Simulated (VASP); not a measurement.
# SiC (F-43m) in VASP: single point with PBE+D3(BJ)

Aim: the single point of SiC with PBE+D3(BJ).

All numbers are computed with VASP 6.6.1; they aren't measurements. Logs are shortened: lines on timing, memory, paths and dates and some standing lists are left out, and cuts for length are marked.

## 1. The cell of the first run

It takes space group F-43m (No. 216, cubic). Conventional cell: a = 4.354 Å, b = 4.354 Å, c = 4.354 Å, α = 90.00°, β = 90.00°, γ = 90.00°. Si (site symmetry -43m) has 4 C at 1.89 Å within 2.5 Å. C (site symmetry -43m) has 4 Si at 1.89 Å within 2.5 Å.

## 2. Single point, PBE+D3(BJ)

INCAR

```
  PREC = Accurate
  ENCUT = 600
  EDIFF = 1E-6
  ISMEAR = 0
  SIGMA = 0.1
  LREAL = False
  LASPH = True
  NELM = 120
  ALGO = Normal
  ISIF = 2
  LWAVE = False
  LCHARG = True
  GGA = PE
  IVDW = 12
  LELF = True
  LVHAR = True
  NBANDS = 11
  GGA_COMPAT = False
```

KPOINTS

```
regular mesh
0
Gamma
  8 8 8
```

POSCAR

```
SiC
1.0
    0.0000000000      2.1769966200      2.1769966200
    2.1769966200      0.0000000000      2.1769966200
    2.1769966200      2.1769966200      0.0000000000
Si C
1 1
Direct
    0.7500000000      0.7500000000      0.7500000000
    0.0000000000      0.0000000000      0.0000000000
```

Potentials or basis: VASP PAW PBE potentials, release 64 (Si, C).

Launch:

```bash
$ cat potpaw_PBE.64/Si/POTCAR potpaw_PBE.64/C/POTCAR > POTCAR
$ mpirun -np 1 vasp_std > vasp.out
```

OUTCAR:

```text
PREC = Accurate
   ENCUT = 600
   EDIFF = 1E-6
   ISMEAR = 0
   LREAL = False
   LASPH = True
   NELM = 120
   ISIF = 2
   GGA = PE
   IVDW = 12
 IVDW          = 12

 ion  position               nearest neighbor table
   1  0.750  0.750  0.750-   2 1.89   2 1.89   2 1.89   2 1.89
   2  0.000  0.000  0.000-   1 1.89   1 1.89   1 1.89   1 1.89

  LATTYP: Found a face centered cubic cell.
 ALAT       =     4.3539932400

  Lattice vectors:

 A1 = (   0.0000000000,   2.1769966200,   2.1769966200)
 A2 = (   2.1769966200,   0.0000000000,   2.1769966200)
 A3 = (   2.1769966200,   2.1769966200,   0.0000000000)

Analysis of symmetry for initial positions (statically):
=====================================================================
 Subroutine PRICEL returns:
 Original cell was already a primitive cell.

 Routine SETGRP: Setting up the symmetry group for a
 face centered cubic supercell.

 Subroutine GETGRP returns: Found 24 space group operations
 (whereof 24 operations were pure point group operations)
 out of a pool of 48 trial point group operations.

The static configuration has the point symmetry T_d .

Analysis of symmetry for dynamics (positions and initial velocities):
=====================================================================
 Subroutine PRICEL returns:
 Original cell was already a primitive cell.

 Routine SETGRP: Setting up the symmetry group for a
 face centered cubic supercell.

 Subroutine GETGRP returns: Found 24 space group operations
 (whereof 24 operations were pure point group operations)
 out of a pool of 48 trial point group operations.

The dynamic configuration has the point symmetry T_d .

 Subroutine INISYM returns: Found 24 space group operations
 (whereof 24 operations are pure point group operations),
 and found     1 'primitive' translations

----------------------------------------------------------------------------------------

                                     Primitive cell

  volume of cell :      20.6349

  direct lattice vectors                    reciprocal lattice vectors
     0.000000000  2.176996620  2.176996620    -0.229674220  0.229674220  0.229674220
     2.176996620  0.000000000  2.176996620     0.229674220 -0.229674220  0.229674220
     2.176996620  2.176996620  0.000000000     0.229674220  0.229674220 -0.229674220

  length of vectors
     3.078738145  3.078738145  3.078738145     0.397807418  0.397807418  0.397807418

  position of ions in fractional coordinates (direct lattice)
     0.750000000  0.750000000  0.750000000
     0.000000000  0.000000000  0.000000000

  ion indices of the primitive-cell ions
   primitive index   ion index
                 1           1
                 2           2

----------------------------------------------------------------------------------------

 KPOINTS: regular mesh

Automatic generation of k-mesh.
 Grid dimensions read from file:
 generate k-points for:    8    8    8

 Generating k-lattice:

  Cartesian coordinates                     Fractional coordinates (reciprocal lattice)
    -0.028709277  0.028709277  0.028709277     0.125000000  0.000000000  0.000000000
     0.028709277 -0.028709277  0.028709277     0.000000000  0.125000000  0.000000000
     0.028709277  0.028709277 -0.028709277     0.000000000  0.000000000  0.125000000

  Length of vectors
     0.049725927  0.049725927  0.049725927

  Shift w.r.t. Gamma in fractional coordinates (k-lattice)
     0.000000000  0.000000000  0.000000000

 Subroutine IBZKPT returns following result:
 ===========================================

 Found     29 irreducible k-points:

 Following reciprocal coordinates:
            Coordinates               Weight
  0.000000  0.000000  0.000000      1.000000
  0.125000  0.000000  0.000000      8.000000
  0.250000  0.000000  0.000000      8.000000
  0.375000  0.000000  0.000000      8.000000
  0.500000  0.000000  0.000000      4.000000
  0.125000  0.125000  0.000000      6.000000
[... 16 lines left out ...]
  0.500000  0.250000  0.125000     48.000000
 -0.375000  0.250000  0.125000     24.000000
 [... further k-points ...]
   k-points           NKPTS =     29   k-points in BZ     NKDIM =     29   number of bands    NBANDS=     11
   number of dos      NEDOS =    301   number of ions     NIONS =      2
   total plane-waves  NPLWV =  21952
   dimension x,y,z NGX =    28 NGY =   28 NGZ =   28
   dimension x,y,z NGXF=    56 NGYF=   56 NGZF=   56
   ions per type =               1   1
   NGX,Y,Z   is equivalent  to a cutoff of  15.12, 15.12, 15.12 a.u.
   NGXF,Y,Z  is equivalent  to a cutoff of  30.24, 30.24, 30.24 a.u.
 SYSTEM =  unknown system
   PREC   = accura    normal or accurate (medium, high low for compatibility)
   ISTART =      0    job   : 0-new  1-cont  2-samecut
   ICHARG =      2    charge: 1-file 2-atom 10-const
   ISPIN  =      1    spin polarized calculation?
   LNONCOLLINEAR =      F non collinear calculations
   LSORBIT =      F    spin-orbit coupling
   LASPH  =      T    aspherical Exc in radial PAW
   ENCUT  =  600.0 eV  44.10 Ry    6.64 a.u.   6.15  6.15  6.15*2*pi/ulx,y,z
   NELM   =    120;   NELMIN=  2; NELMDL= -5     # of ELM steps
   EDIFF  = 0.1E-05   stopping-criterion for ELM
   LREAL  =      F    real-space projection
[... 7 lines left out ...]
   TEBEG  =    0.0;   TEEND  =   0.0 temperature during run
   PSTRESS=    0.0 pullay stress
   NELECT =       8.0000    total number of electrons
   NUPDOWN=      -1.0000    fix difference up-down
   EMIN   =  10.00;   EMAX   =-10.00  energy-range for DOS
   EFERMI =   0.00;   METHOD = LEGACY
   ISMEAR =     0;   SIGMA  =   0.10  broadening in eV -4-tet -1-fermi 0-gaus
   EFERMI_NEDOS =   21; number of points for ismear=-14 and -15
   IALGO  =     38    algorithm
   IMIX   =      4    mixing-type and parameters
     AMIX     =   0.40;   BMIX     =  1.00
     AMIX_MAG =   1.60;   BMIX_MAG =  1.00
  volume/ion in A,a.u.               =      10.32        69.63
  Fermi-wavevector in a.u.,A,eV,Ry     =   1.193723  2.255810 19.387972  1.424976
  Thomas-Fermi vector in A             =   2.329731
   LORBIT       =      0    0 simple, 1 ext, 2 COOP (PROOUT), +10 PAW based schemes
   GGA     = PE    functional components
   LHFCALC =     F    Hartree Fock is set to
   AEXX    =    0.0000 exact exchange contribution
   IVDW    =    12    specifies the selected vdW correction
   LEPSILON=     F    determine dielectric tensor
   LRPA    =     F    only Hartree local field effects (RPA)
 non-spin polarized calculation
 Gauss-broadening in eV      SIGMA  =   0.10
  energy-cutoff  :      600.00
  volume of cell :       20.63
 maximum number of plane-waves:       701
 NGX is ok and might be reduce to    28

 number of electron       8.0000000 magnetization

 Free energy of the ion-electron system (eV)
  ---------------------------------------------------
  ext. energy  EPLUGINS =         0.00000000
  ---------------------------------------------------
  free energy    TOTEN  =       -15.05681315 eV

  energy without entropy =      -15.05681315  energy(sigma->0) =      -15.05681315

 E-fermi :   8.5453     XC(G=0): -11.3680

 val. band max:        8.1382261350   @ k =   0.0000   0.0000   0.0000
 cond. band min:       9.4921888221   @ k =   0.5000   0.5000   0.0000
 fundamental gap:      1.3539626871
 Fermi energy:         8.5453405264

 k-point     1 :       0.0000    0.0000    0.0000
  band No.  band energies     occupation
      1      -7.2870      2.00000
      2       8.1382      2.00000
      3       8.1382      2.00000
      4       8.1382      2.00000
      5      14.4039      0.00000
      6      15.4647      0.00000
      7      15.4647      0.00000
      8      15.4647      0.00000
      9      22.6610      0.00000
     10      22.6610      0.00000
     11      24.6614      0.00000

 k-point     2 :       0.1250    0.0000    0.0000
  band No.  band energies     occupation
      1      -6.9817      2.00000
      2       6.6538      2.00000
      3       7.9373      2.00000
      4       7.9373      2.00000
      5      14.6372      0.00000
      6      15.8167      0.00000
      7      15.8167      0.00000
      8      15.9961      0.00000
      9      21.4391      0.00000
     10      21.4391      0.00000
     11      24.2201      0.00000

 k-point     3 :       0.2500    0.0000    0.0000
  band No.  band energies     occupation
      1      -6.0887      2.00000
      2       3.8420      2.00000
      3       7.5322      2.00000
      4       7.5322      2.00000
      5      14.1523      0.00000
      6      16.0641      0.00000
      7      16.0641      0.00000
      8      17.5152      0.00000
      9      21.2713      0.00000
     10      21.2713      0.00000
     11      23.3036      0.00000

 k-point     4 :       0.3750    0.0000    0.0000
  band No.  band energies     occupation
      1      -4.7308      2.00000
      2       1.0985      2.00000
      3       7.2049      2.00000
      4       7.2049      2.00000
      5      13.7390      0.00000
      6      15.6318      0.00000
      7      15.6318      0.00000
      8      18.1777      0.00000
      9      23.2694      0.00000
     10      23.2694      0.00000
     11      23.7041      0.00000

 k-point     5 :       0.5000    0.0000    0.0000
  band No.  band energies     occupation
      1      -3.7104      2.00000
      2      -0.4115      2.00000
      3       7.0858      2.00000
      4       7.0858      2.00000
      5      13.5970      0.00000
      6      15.3764      0.00000
      7      15.3764      0.00000
      8      18.2075      0.00000
      9      24.3692      0.00000
     10      25.4000      0.00000
     11      25.4000      0.00000
[... 211 lines left out ...]
 k-point    21 :       0.5000    0.5000    0.0000
  band No.  band energies     occupation
      1      -2.2565      2.00000
      2       0.3345      2.00000
      3       4.9478      2.00000
      4       4.9478      2.00000
      5       9.4922      0.00000
      6      12.4698      0.00000
      7      22.2045      0.00000
      8      22.2045      0.00000
      9      22.9598      0.00000
     10      28.2831      0.00000
     11      30.3494      0.00000

 k-point    22 :       0.3750    0.2500    0.1250
  band No.  band energies     occupation
      1      -5.3127      2.00000
      2       3.6512      2.00000
      3       5.2767      2.00000
      4       6.8641      2.00000
      5      13.5139      0.00000
      6      15.7857      0.00000
      7      16.6276      0.00000
      8      18.2314      0.00000
      9      20.4019      0.00000
     10      24.1632      0.00000
     11      27.5906      0.00000

 k-point    23 :       0.5000    0.2500    0.1250
  band No.  band energies     occupation
      1      -4.0084      2.00000
      2       1.6184      2.00000
      3       4.5377      2.00000
      4       6.2140      2.00000
      5      13.4502      0.00000
      6      15.7515      0.00000
      7      17.3596      0.00000
      8      18.6113      0.00000
      9      21.5487      0.00000
     10      24.6632      0.00000
     11      27.5049      0.00000

 k-point    24 :      -0.3750    0.2500    0.1250
  band No.  band energies     occupation
      1      -3.0605      2.00000
      2       0.2995      2.00000
      3       4.4264      2.00000
      4       5.8768      2.00000
      5      13.3921      0.00000
      6      15.4334      0.00000
      7      18.3101      0.00000
      8      19.1622      0.00000
      9      21.5887      0.00000
     10      24.3858      0.00000
     11      27.4984      0.00000

 [... further k-points ...]

------------------------ aborting loop because EDIFF is reached ----------------------------------------

 Edisp (eV)   -0.60389

 E8    (eV) :    -0.2269

  FORCE on cell =-STRESS in cart. coord.  units (eV):
  Direction    XX          YY          ZZ          XY          YZ          ZX
  --------------------------------------------------------------------------------------
  -------------------------------------------------------------------------------------
  Total      -0.12724    -0.12724    -0.12724     0.00000    -0.00000     0.00000
  in kB      -9.87962    -9.87962    -9.87962     0.00000    -0.00000     0.00000
  external pressure =       -9.88 kB  Pullay stress =        0.00 kB

 VOLUME and BASIS-vectors are now :
 -----------------------------------------------------------------------------
  energy-cutoff  :      600.00
  volume of cell :       20.63
      direct lattice vectors                 reciprocal lattice vectors
     0.000000000  2.176996620  2.176996620    -0.229674220  0.229674220  0.229674220
     2.176996620  0.000000000  2.176996620     0.229674220 -0.229674220  0.229674220
     2.176996620  2.176996620  0.000000000     0.229674220  0.229674220 -0.229674220

 POSITION                                       TOTAL-FORCE (eV/Angst)
 -----------------------------------------------------------------------------------
      3.26549      3.26549      3.26549        -0.000000      0.000000     -0.000000
      0.00000      0.00000      0.00000         0.000000     -0.000000      0.000000
 -----------------------------------------------------------------------------------
    total drift:                               -0.000000     -0.000000     -0.000000

  FREE ENERGIE OF THE ION-ELECTRON SYSTEM (eV)
  ---------------------------------------------------
  free  energy   TOTEN  =       -15.6607045153 eV

  energy  without entropy=      -15.6607045153  energy(sigma->0) =      -15.66070452
```

Wall time 6.9 s (1 thread of Intel Xeon 8481C, shared host); peak memory 0.16 GiB.

Results:

| Quantity | Value |
| --- | --- |
| Free energy | -15.6607 eV |
| Pressure | -1.0 GPa |
| Band gap on the k mesh | 1.35 eV (least direct gap 4.54 eV) |
| Dispersion energy per atom | -0.302 eV |
